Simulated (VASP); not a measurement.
Li4Zn2Sn2Se7S (a cell with a defect): single point with PBE

Crystal: Li4Zn2Sn2Se7S (a cell with a defect).

```xyz
16
Lattice="6.6785 -0.0335 -0.0267 -0.0353 7.0518 -0.0311 -0.0405 -0.0368 8.3074" Properties=species:S:1:pos:R:3 pbc="T T T"
Li    2.4784    1.2721    3.3058
Li    5.7662    5.6849    7.2147
Li    2.6510    4.7942    1.0820
Li    5.6018    2.2234    4.9621
Zn    2.2649    4.7599    5.1652
Zn    5.7051    2.4184    0.8190
Sn    5.8052    5.8261    3.0150
Sn    2.5481    0.9895    7.1937
S     3.2636    5.9185    3.1212
Se   -0.0538    1.2812    7.3335
Se    3.0493    2.5368    5.0740
Se    0.1421    4.7239    0.8801
Se    3.3513    5.7710    7.0070
Se    6.4387    1.0680    2.9358
Se    6.6368    4.6920    4.8933
Se    3.3976    2.3539    0.6637
```

| Quantity | Value |
| --- | --- |
| Program | VASP 6.6.1 |
| Task | single point |
| Functional | PBE |
| Potentials or basis | VASP PAW PBE potentials, release 64 (Li_sv, Zn, Sn_d, S, Se) |
| Cutoff | 520 eV |
| k mesh | 2 × 2 × 2 |
| Occupations | gaussian, width 0.1 eV |
| Spin | no spin polarisation |

| Quantity | Value |
| --- | --- |
| Largest force | 3.000 eV/Å |
| Band gap on the k mesh | 1.64 eV |

Forces in eV/Å, atoms in the order of the input:
```
Li  -0.298 -0.793 -1.071
Li   0.344  0.443 -0.289
Li  -0.018  0.059  0.004
Li   0.105  0.070  0.277
Zn   0.749  0.490 -0.976
Zn   1.120  0.164  0.615
Sn  -1.906 -0.393 -2.283
Sn  -1.654  0.861 -1.850
S    0.378 -0.420  0.147
Se   0.321 -0.794 -1.077
Se   0.796 -0.623  0.762
Se  -0.623 -0.394  0.652
Se   0.183 -0.804  0.608
Se   0.926  2.292 -0.098
Se  -0.261 -1.382  2.294
Se  -0.163  1.225  2.286
```

Levels at points of the mesh, in eV from the valence-band top:
```tsv
k point	band 53	band 54	band 55	band 56	band 57	band 58	band 59	band 60
(0.00, 0.00, 0.00)	-0.46	-0.13	-0.09	0.00	1.64	2.24	3.50	3.72
(0.50, 0.00, 0.00)	-0.61	-0.39	-0.26	-0.17	1.91	2.12	3.25	3.30
(0.00, 0.50, 0.00)	-0.59	-0.41	-0.29	-0.19	1.99	2.25	3.32	3.50
(0.50, 0.50, 0.00)	-0.73	-0.69	-0.61	-0.37	1.93	2.08	3.01	3.46
(0.00, 0.00, 0.50)	-0.69	-0.49	-0.35	-0.15	2.19	2.55	3.70	3.93
(0.50, 0.00, 0.50)	-0.76	-0.58	-0.42	-0.31	2.14	2.50	3.41	3.69
(0.00, 0.50, 0.50)	-0.65	-0.50	-0.50	-0.41	2.30	2.58	3.47	3.89
(0.50, 0.50, 0.50)	-0.81	-0.71	-0.55	-0.44	2.17	2.46	3.20	3.78
```

Wall time 3.5 min on 1 thread of Intel(R) Xeon(R) 6975P-C (Granite Rapids), with other jobs on the host, peak memory 0.49 GiB.

Caveat: the k points lie up to 0.47 Å⁻¹ apart; spin-orbit coupling is left out, which moves the levels of the heavy elements.
